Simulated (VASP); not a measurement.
Input of a VASP 6.6.1 run:

The input INCAR:

```
SYSTEM = TiSi3O8
  PREC = Accurate
  ENCUT = 520
  EDIFF = 1E-6
  ISMEAR = -1
  SIGMA = 0.02
  LREAL = .FALSE.
  LASPH = .TRUE.
  NELM = 80
  ALGO = Normal
  ISIF = 2
  LWAVE = .FALSE.
  LCHARG = .FALSE.
  GGA = PE
  NBANDS = 48
```

The input KPOINTS:

```
regular mesh
0
G
  6 6 4
  0 0 0
```

Contents of POSCAR:

```
TiSi3O8
1.0
    3.0929592192     -3.0417127615      0.0000000000
    3.0929592192      3.0417127615      0.0000000000
    0.0000000000      0.0000000000      5.5427672250
Si O Ti
3 8 1
Direct
    0.5000000000      0.5000000000      0.0000000000
    0.0000000000      0.0000000000      0.7555488454
    0.0000000000      0.0000000000      0.2444511546
    0.1935194336      0.1935194336      0.0000000000
    0.8064805664      0.8064805664      0.0000000000
    0.6999453982      0.3000546018      0.7673934295
    0.3000546018      0.6999453982      0.7673934295
    0.1813282200      0.1813282200      0.5000000000
    0.8186717800      0.8186717800      0.5000000000
    0.6999453982      0.3000546018      0.2326065705
    0.3000546018      0.6999453982      0.2326065705
    0.5000000000      0.5000000000      0.5000000000
```

Potentials or basis: VASP PAW PBE potentials, release 64 (Si, O, Ti_sv).

Launch:

```bash
$ cat potpaw_PBE.64/Si/POTCAR potpaw_PBE.64/O/POTCAR potpaw_PBE.64/Ti_sv/POTCAR > POTCAR
$ mpirun -np 1 vasp_std > vasp.out
```

(1) Predict the pressure.

(2) Estimate the band gap on the k mesh.

(3) What does it give for the largest force?

Answers

(1) 0.3 GPa.

(2) 1.75 eV.

(3) 0.041 eV/Å.

Timing: the PBE single point behind this (12 atoms in its input) took 1.8 min of wall time on one MPI rank of Intel Xeon Platinum 8488C (Sapphire Rapids). The host was shared, so the time is rough.
